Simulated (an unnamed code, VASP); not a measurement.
**Two plane-wave programs on YbAuS3**

Contents of INCAR:

```
SYSTEM = YbAuS3
PREC = Accurate
ENCUT = 520
EDIFF = 1E-6
ISMEAR = 0
SIGMA = 0.1
LREAL = .FALSE.
LASPH = .TRUE.
NELM = 150
ALGO = Normal
ISIF = 2
LWAVE = .FALSE.
LCHARG = .FALSE.
ISPIN = 2
MAGMOM = 1 0 0 0 0
LORBIT = 11
LMAXMIX = 6
GGA = PE
NBANDS = 38
```

KPOINTS

```
regular mesh
0
G
  4 4 4
  0 0 0
```

File POSCAR:

```
YbAuS3
1.0
    4.6605629000      0.0000000000      0.0000000000
    0.0000000000      4.6605629000      0.0000000000
    0.0000000000      0.0000000000      4.6605629000
Yb S Au
1 3 1
Direct
    0.0000000000      0.0000000000      0.0000000000
    0.0000000000      0.5000000000      0.5000000000
    0.5000000000      0.0000000000      0.5000000000
    0.5000000000      0.5000000000      0.0000000000
    0.5000000000      0.5000000000      0.5000000000
```

Input for the unnamed code:

```yaml
crystal:
  lattice:
    - [4.6605629, 0.0, 0.0]
    - [0.0, 4.6605629, 0.0]
    - [0.0, 0.0, 4.6605629]
  atoms:
    - { symbol: Yb, position: [0.0, 0.0, 0.0], spin: 1.0 }
    - { symbol: S, position: [0.0, 0.5, 0.5] }
    - { symbol: S, position: [0.5, 0.0, 0.5] }
    - { symbol: S, position: [0.5, 0.5, 0.0] }
    - { symbol: Au, position: [0.5, 0.5, 0.5] }
basis:
  ecutwfc: 420
kpoints:
  mp_grid: { grid: [4, 4, 4] }
hamiltonian:
  xc: pbe
scf:
  occupations: { method: gaussian, width: 0.1 }
  lower_state_search: "off"
output:
  forces: true
  stress: true
  eigenvalues: true
  populations: true
magnetization:
  spin_polarized: true
```

Change from the starting cell: species swapped into the CdNi3N type (Pm-3m, No. 221).

Alike in both runs: task single point; functional PBE; k mesh 4 × 4 × 4; occupations gaussian, width 0.1 eV; collinear spin.

```csv
,VASP,unnamed code
version,VASP 6.6.1,unnamed code
potentials or method,"VASP PAW PBE potentials, release 64 (Yb, S, Au)","scalar-relativistic, plane waves, PAW"
plane-wave cutoff (eV),520,420
valence electrons in the cell,53,61
```

|  | VASP | unnamed code | unnamed code less VASP |
| --- | --- | --- | --- |
| gap on the k mesh at the Fermi level (eV) | none | none | - |
| pressure (GPa) | 10.0 | 10.1 | +0.04 |
| net moment per atom (μB) | 0.06 | 0.05 | -0.005 |
| size of the moment on the site where the two differ most (μB) | 0.25 | 0.23 | -0.015 |

Site moments also hang on the region over which each program counts them. A gap of «none» marks a metal or a gap that the smearing closes. VASP's potentials hold 53 valence electrons a cell and the unnamed code's 61, so a difference there can come from the potentials and not from the codes.

Neither program's run includes spin-orbit coupling.

Run times:

|  | unnamed code | VASP |
| --- | --- | --- |
| wall time | 7.5 s | not given |
| run on | 1 thread | 1 core |
| processor | Intel Xeon Platinum 8488C (Sapphire Rapids) | Intel Xeon 6975P-C (Granite Rapids) |
| launch command | `dft run input.yaml --threads 1 --pin off --max-ram 2560MiB --backend cpu --events-out ev --progress --plain --runs-dir out` | `mpirun -np 1 vasp_std > vasp.out` |

Each time is that of a single run on a shared host, so it is rough. A time includes anything else that the run computed. The unnamed code was a development build. These times show the scale of the cost.
